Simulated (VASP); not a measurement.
Write the native input for VASP 6.6.1 that does the following.

```yaml
Task: single point
Functional: RPBE
Dispersion: D4
Potentials_or_basis: VASP PAW PBE potentials, release 64 (Mg_sv, C)
Cutoff: 840 eV
k_mesh: 8 × 8 × 6
Occupations: gaussian, width 0.05 eV
Spin: no spin polarisation
Dipole_correction: no
Further_INCAR_settings: ALGO = Normal; EDIFF = 1e-06; NBANDS = 24
```

The structure of Mg2C3 lies in POSCAR:

```
Mg2C3
1.0
    2.3853589899     -2.3081272110      0.0058148645
    2.3853589899      2.3081272110      0.0058148645
   -1.1999960588      0.0000000000      4.8019390982
Mg C
2 3
Direct
    0.8094955679      0.8094955679      0.2015123416
    0.1905044321      0.1905044321      0.7984876584
    0.2989499745      0.2989499745      0.2618220308
    0.7010500255      0.7010500255      0.7381779692
    0.5000000000      0.5000000000      0.5000000000
```

One way to write it, as run:

INCAR

```
PREC     = Accurate       # precision mode
ENCUT    = 840            # plane-wave cutoff, eV
EDIFF    = 1E-6           # SCF threshold, eV
ISMEAR   = 0              # smearing method
SIGMA    = 0.05           # smearing width, eV
LREAL    = F              # projectors in reciprocal space
LASPH    = T              # aspherical terms in the spheres
NELM     = 120            # most SCF steps
ALGO     = Normal         # electronic algorithm
ISIF     = 2              # what is computed and relaxed
LWAVE    = F              # write WAVECAR
LCHARG   = F              # write CHGCAR
GGA      = RP             # functional
IVDW     = 13             # dispersion correction
NBANDS   = 24             # bands
GGA_COMPAT= F
```

KPOINTS

```
regular mesh
0
Gamma
  8 8 6
```

Potentials or basis: VASP PAW PBE potentials, release 64 (Mg_sv, C).

The run is started by

```sh
$ cat potpaw_PBE.64/Mg_sv/POTCAR potpaw_PBE.64/C/POTCAR > POTCAR
$ mpirun -np 1 vasp_std > vasp.out
```

Results of the run:

* Pressure: 2.1 GPa
* Largest force: 0.018 eV/Å
* Band gap on the k mesh: 1.77 eV (least direct gap 2.49 eV)
* Dispersion energy per atom: -0.342 eV

Caveat: the PAW data sets were made with another functional, which shifts forces and pressure a little.

Run time: 2.5 min on 1 thread of Intel(R) Xeon(R) Platinum 8488C (Sapphire Rapids), with other jobs on the host, peak memory 0.37 GiB.
